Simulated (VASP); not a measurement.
# MgCoC4N4 (P-43m) in VASP: single point with PBE

Aim: the single point of MgCoC4N4 with PBE.

Program: VASP 6.6.1. These are calculated values, not measurements. Logs are shortened: lines on timing, memory, paths and dates and some standing lists are left out, and cuts for length are marked.

## (1) The cell of the first run

Symmetry: P-43m, No. 215, cubic system. Conventional cell: a = 5.961 Å, b = 5.961 Å, c = 5.961 Å, α = 90.00°, β = 90.00°, γ = 90.00°. Mg (site symmetry -43m) has 4 N at 2.08 Å within 2.7 Å. Within 2.5 Å of Co (site symmetry -43m) lie 4 C at 1.92 Å. C (site symmetry 3m) has 1 N at 1.17 Å within 1.6 Å. Within 1.6 Å of N (site symmetry 3m) lie 1 C at 1.17 Å.

## (2) Single point, PBE, collinear spin, ferromagnetic start

Input file INCAR:

```
  PREC = Accurate
  ENCUT = 840
  EDIFF = 1E-6
  ISMEAR = 0
  SIGMA = 0.1
  LREAL = False
  LASPH = True
  NELM = 200
  ALGO = Normal
  ISIF = 2
  LWAVE = False
  LCHARG = False
  ISPIN = 2
  MAGMOM = 0 3 0 0 0 0 0 0 0 0
  LORBIT = 11
  LMAXMIX = 4
  GGA = PE
  NBANDS = 46
  GGA_COMPAT = False
```

Input file KPOINTS:

```
Automatic mesh
0
Gamma
  4 4 4
```

Input file POSCAR:

```
MgCoC4N4
1.0
    5.9605641800      0.0000000000      0.0000000000
    0.0000000000      5.9605641800      0.0000000000
    0.0000000000      0.0000000000      5.9605641800
Mg Co C N
1 1 4 4
Direct
    0.5000000000      0.5000000000      0.5000000000
    0.0000000000      0.0000000000      0.0000000000
    0.1856838400      0.1856838400      0.1856838400
    0.1856838400      0.8143161600      0.8143161600
    0.8143161600      0.1856838400      0.8143161600
    0.8143161600      0.8143161600      0.1856838400
    0.2990120100      0.2990120100      0.2990120100
    0.2990120100      0.7009879900      0.7009879900
    0.7009879900      0.2990120100      0.7009879900
    0.7009879900      0.7009879900      0.2990120100
```

Potentials or basis: VASP PAW PBE potentials, release 64 (Mg_sv, Co_sv, C, N).

The run is started by

```sh
$ cat potpaw_PBE.64/Mg_sv/POTCAR potpaw_PBE.64/Co_sv/POTCAR potpaw_PBE.64/C/POTCAR potpaw_PBE.64/N/POTCAR > POTCAR
$ mpirun -np 1 vasp_std > vasp.out
```

OUTCAR:

```text
PREC = Accurate
   ENCUT = 840
   EDIFF = 1E-6
   ISMEAR = 0
   LREAL = False
   LASPH = True
   NELM = 200
   ISIF = 2
   ISPIN = 2
   LORBIT = 11
   GGA = PE

 ion  position               nearest neighbor table
   1  0.500  0.500  0.500-
   2  0.000  0.000  0.000-   3 1.92   4 1.92   5 1.92   6 1.92
   3  0.186  0.186  0.186-   7 1.17   2 1.92
   4  0.186  0.814  0.814-   8 1.17   2 1.92
   5  0.814  0.186  0.814-   9 1.17   2 1.92
   6  0.814  0.814  0.186-  10 1.17   2 1.92
   7  0.299  0.299  0.299-   3 1.17
   8  0.299  0.701  0.701-   4 1.17
   9  0.701  0.299  0.701-   5 1.17
  10  0.701  0.701  0.299-   6 1.17

  LATTYP: Found a simple cubic cell.
 ALAT       =     5.9605641800

  Lattice vectors:

 A1 = (   5.9605641800,   0.0000000000,   0.0000000000)
 A2 = (   0.0000000000,   5.9605641800,   0.0000000000)
 A3 = (   0.0000000000,   0.0000000000,   5.9605641800)

Analysis of symmetry for initial positions (statically):
=====================================================================
 Subroutine PRICEL returns:
 Original cell was already a primitive cell.

 Routine SETGRP: Setting up the symmetry group for a
 simple cubic supercell.

 Subroutine GETGRP returns: Found 24 space group operations
 (whereof 24 operations were pure point group operations)
 out of a pool of 48 trial point group operations.

The static configuration has the point symmetry T_d .

Analysis of symmetry for dynamics (positions and initial velocities):
=====================================================================
 Subroutine PRICEL returns:
 Original cell was already a primitive cell.

 Routine SETGRP: Setting up the symmetry group for a
 simple cubic supercell.

 Subroutine GETGRP returns: Found 24 space group operations
 (whereof 24 operations were pure point group operations)
 out of a pool of 48 trial point group operations.

The dynamic configuration has the point symmetry T_d .

Analysis of structural, dynamic, and magnetic symmetry:
=====================================================================
 Subroutine PRICEL returns:
 Original cell was already a primitive cell.

 Routine SETGRP: Setting up the symmetry group for a
 simple cubic supercell.

 Subroutine GETGRP returns: Found 24 space group operations
 (whereof 24 operations were pure point group operations)
 out of a pool of 48 trial point group operations.

The overall configuration has the point symmetry T_d .

 Subroutine INISYM returns: Found 24 space group operations
 (whereof 24 operations are pure point group operations),
 and found     1 'primitive' translations

----------------------------------------------------------------------------------------

                                     Primitive cell

  volume of cell :     211.7689

  direct lattice vectors                    reciprocal lattice vectors
     5.960564180  0.000000000  0.000000000     0.167769354  0.000000000  0.000000000
     0.000000000  5.960564180  0.000000000     0.000000000  0.167769354  0.000000000
     0.000000000  0.000000000  5.960564180     0.000000000  0.000000000  0.167769354

  length of vectors
     5.960564180  5.960564180  5.960564180     0.167769354  0.167769354  0.167769354

  position of ions in fractional coordinates (direct lattice)
     0.500000000  0.500000000  0.500000000
     0.000000000  0.000000000  0.000000000
     0.185683840  0.185683840  0.185683840
     0.185683840  0.814316160  0.814316160
     0.814316160  0.185683840  0.814316160
     0.814316160  0.814316160  0.185683840
     0.299012010  0.299012010  0.299012010
     0.299012010  0.700987990  0.700987990
     0.700987990  0.299012010  0.700987990
     0.700987990  0.700987990  0.299012010
[... 53 lines left out ...]
   number of dos      NEDOS =    301   number of ions     NIONS =     10
   total plane-waves  NPLWV = 175616
   dimension x,y,z NGX =    56 NGY =   56 NGZ =   56
   dimension x,y,z NGXF=   112 NGYF=  112 NGZF=  112
   ions per type =               1   1   4   4
   NGX,Y,Z   is equivalent  to a cutoff of  15.62, 15.62, 15.62 a.u.
   NGXF,Y,Z  is equivalent  to a cutoff of  31.24, 31.24, 31.24 a.u.
 SYSTEM =  unknown system
   PREC   = accura    normal or accurate (medium, high low for compatibility)
   ISTART =      0    job   : 0-new  1-cont  2-samecut
   ICHARG =      2    charge: 1-file 2-atom 10-const
   ISPIN  =      2    spin polarized calculation?
   LNONCOLLINEAR =      F non collinear calculations
   LSORBIT =      F    spin-orbit coupling
   LASPH  =      T    aspherical Exc in radial PAW
   ENCUT  =  840.0 eV  61.74 Ry    7.86 a.u.  14.09 14.09 14.09*2*pi/ulx,y,z
   NELM   =    200;   NELMIN=  2; NELMDL= -5     # of ELM steps
   EDIFF  = 0.1E-05   stopping-criterion for ELM
   LREAL  =      F    real-space projection
   EDIFFG = 0.1E-04   stopping-criterion for IOM
   NSW    =      0    number of steps for IOM
   IBRION =     -1    ionic relax: 0-MD 1-quasi-New 2-CG
   NFREE  =      0    steps in history (QN), initial steepest desc. (CG)
   ISIF   =      2    stress and relaxation
   ISYM   =      2    0-nonsym 1-usesym 2-fastsym
   POTIM  = 0.5000    time-step for ionic-motion
   TEBEG  =    0.0;   TEEND  =   0.0 temperature during run
   PSTRESS=    0.0 pullay stress
   NELECT =      63.0000    total number of electrons
   NUPDOWN=      -1.0000    fix difference up-down
   EMIN   =  10.00;   EMAX   =-10.00  energy-range for DOS
   EFERMI =   0.00;   METHOD = LEGACY
   ISMEAR =     0;   SIGMA  =   0.10  broadening in eV -4-tet -1-fermi 0-gaus
   EFERMI_NEDOS =   21; number of points for ismear=-14 and -15
   IALGO  =     38    algorithm
   IMIX   =      4    mixing-type and parameters
     AMIX     =   0.40;   BMIX     =  1.00
     AMIX_MAG =   1.60;   BMIX_MAG =  1.00
  volume/ion in A,a.u.               =      21.18       142.91
  Fermi-wavevector in a.u.,A,eV,Ry     =   1.092868  2.065221 16.250256  1.194360
  Thomas-Fermi vector in A             =   2.229142
   LORBIT       =     11    0 simple, 1 ext, 2 COOP (PROOUT), +10 PAW based schemes
   GGA     = PE    functional components
   LHFCALC =     F    Hartree Fock is set to
   AEXX    =    0.0000 exact exchange contribution
   IVDW    =     0    specifies the selected vdW correction
   LEPSILON=     F    determine dielectric tensor
   LRPA    =     F    only Hartree local field effects (RPA)
 spin polarized calculation
 Gauss-broadening in eV      SIGMA  =   0.10
  energy-cutoff  :      840.00
  volume of cell :      211.77
 maximum number of plane-waves:     11756
   NGX = 29   NGY = 29   NGZ = 29

 number of electron      63.0000014 magnetization       3.0003678

 Free energy of the ion-electron system (eV)
  ---------------------------------------------------
  ext. energy  EPLUGINS =         0.00000000
  ---------------------------------------------------
  free energy    TOTEN  =       -77.80481572 eV

  energy without entropy =      -77.80481572  energy(sigma->0) =      -77.80481572

 E-fermi :  -1.7648     XC(G=0):  -6.8790

 val. band max:       -2.2028523126   @ k =   0.5000   0.5000   0.0000
 cond. band min:      -0.7035643805   @ k =   0.0000   0.0000   0.0000
 fundamental gap:      1.4992879321
 Fermi energy:        -1.7647693546

 spin component 1

 k-point     1 :       0.0000    0.0000    0.0000
  band No.  band energies     occupation
      1     -98.0568      1.00000
      2     -75.6970      1.00000
      3     -61.2875      1.00000
      4     -61.2875      1.00000
      5     -61.2875      1.00000
      6     -42.4564      1.00000
[... 449 lines left out ...]
     42       5.9141      0.00000
     43       5.9141      0.00000
 Fermi energy:        -1.7647693546

 spin component 2

 k-point     1 :       0.0000    0.0000    0.0000
  band No.  band energies     occupation
      1     -95.4963      1.00000
      2     -75.6959      1.00000
      3     -58.7876      1.00000
      4     -58.7874      1.00000
      5     -58.7873      1.00000
      6     -42.4552      1.00000
[... 449 lines left out ...]
     42       6.0248      0.00000
     43       6.0248      0.00000
 [bands above 43 left out]

------------------------ aborting loop because EDIFF is reached ----------------------------------------

  FORCE on cell =-STRESS in cart. coord.  units (eV):
  Direction    XX          YY          ZZ          XY          YZ          ZX
  --------------------------------------------------------------------------------------
  -------------------------------------------------------------------------------------
  Total       -0.0499797     -0.0499797     -0.0499797      0.0000000      0.0000000     -0.0000000
  in kB       -0.3781311     -0.3781311     -0.3781311      0.0000000      0.0000000     -0.0000000
  external PRESSURE =      -0.3781311 kB  Pullay stress =       0.0000000 kB

 VOLUME and BASIS-vectors are now :
 -----------------------------------------------------------------------------
  energy-cutoff  :      840.00
  volume of cell :      211.77
      direct lattice vectors                 reciprocal lattice vectors
     5.960564180  0.000000000  0.000000000     0.167769354  0.000000000  0.000000000
     0.000000000  5.960564180  0.000000000     0.000000000  0.167769354  0.000000000
     0.000000000  0.000000000  5.960564180     0.000000000  0.000000000  0.167769354

 POSITION                                       TOTAL-FORCE (eV/Angst)
 -----------------------------------------------------------------------------------
      2.98028      2.98028      2.98028         0.000000      0.000000     -0.000000
      0.00000      0.00000      0.00000         0.000000      0.000000     -0.000000
      1.10678      1.10678      1.10678        -0.035069     -0.035069     -0.035069
      1.10678      4.85378      4.85378        -0.035069      0.035069      0.035069
      4.85378      1.10678      4.85378         0.035069     -0.035069      0.035069
      4.85378      4.85378      1.10678         0.035069      0.035069     -0.035069
      1.78228      1.78228      1.78228         0.250243      0.250243      0.250243
      1.78228      4.17828      4.17828         0.250243     -0.250243     -0.250243
      4.17828      1.78228      4.17828        -0.250243      0.250243     -0.250243
      4.17828      4.17828      1.78228        -0.250243     -0.250243      0.250243
 -----------------------------------------------------------------------------------
    total drift:                                0.000000      0.000000     -0.000000

  FREE ENERGIE OF THE ION-ELECTRON SYSTEM (eV)
  ---------------------------------------------------
  free  energy   TOTEN  =       -77.8048157248 eV

  energy  without entropy=      -77.8048157248  energy(sigma->0) =      -77.80481572

 total charge

# of ion       s       p       d       tot
------------------------------------------
    1        2.066   5.997   0.027   8.089
    2        2.244   6.172   6.560  14.975
    3        0.961   1.630   0.000   2.591
    4        0.961   1.630   0.000   2.591
    5        0.961   1.630   0.000   2.591
    6        0.961   1.630   0.000   2.591
    7        1.302   2.569   0.000   3.871
    8        1.302   2.569   0.000   3.871
    9        1.302   2.569   0.000   3.871
   10        1.302   2.569   0.000   3.871
--------------------------------------------------
tot         13.360  28.965   6.587  48.911

 magnetization (x)

# of ion       s       p       d       tot
------------------------------------------
    1        0.000   0.000   0.000   0.001
    2        0.009   0.060   2.010   2.078
    3        0.014   0.014   0.000   0.027
    4        0.014   0.014   0.000   0.027
    5        0.014   0.014   0.000   0.027
    6        0.014   0.014   0.000   0.027
    7        0.004   0.055   0.000   0.059
    8        0.004   0.055   0.000   0.059
    9        0.004   0.055   0.000   0.059
   10        0.004   0.055   0.000   0.059
--------------------------------------------------
tot          0.078   0.337   2.010   2.424
```

Run time: 5.5 min. Hardware: 1 thread of Intel Xeon 6975P-C (Granite Rapids), shared host; peak memory 0.75 GiB.

Results:

```yaml
Free_energy: -77.8048 eV
Pressure: 0.0 GPa
Largest_force: 0.433 eV/Å
Band_gap_on_the_k_mesh: 1.50 eV (least direct gap 1.59 eV)
Net_moment: 3.00 μB per cell
Site_moments: Mg +0.00; Co +2.08; C +0.03; N +0.06 μB
Valence_electrons_inside_the_program's_atomic_spheres: Mg 8.09; Co 14.97; C 2.59; N 3.87
```

Forces in eV/Å, atoms in the order of the input:
```
Mg   0.000  0.000  0.000
Co   0.000  0.000  0.000
C   -0.035 -0.035 -0.035
C   -0.035  0.035  0.035
C    0.035 -0.035  0.035
C    0.035  0.035 -0.035
N    0.250  0.250  0.250
N    0.250 -0.250 -0.250
N   -0.250  0.250 -0.250
N   -0.250 -0.250  0.250
```

Caveat: a cell with one magnetic atom can't hold antiferromagnetic order, which such compounds often take. A k mesh can miss the band edges.
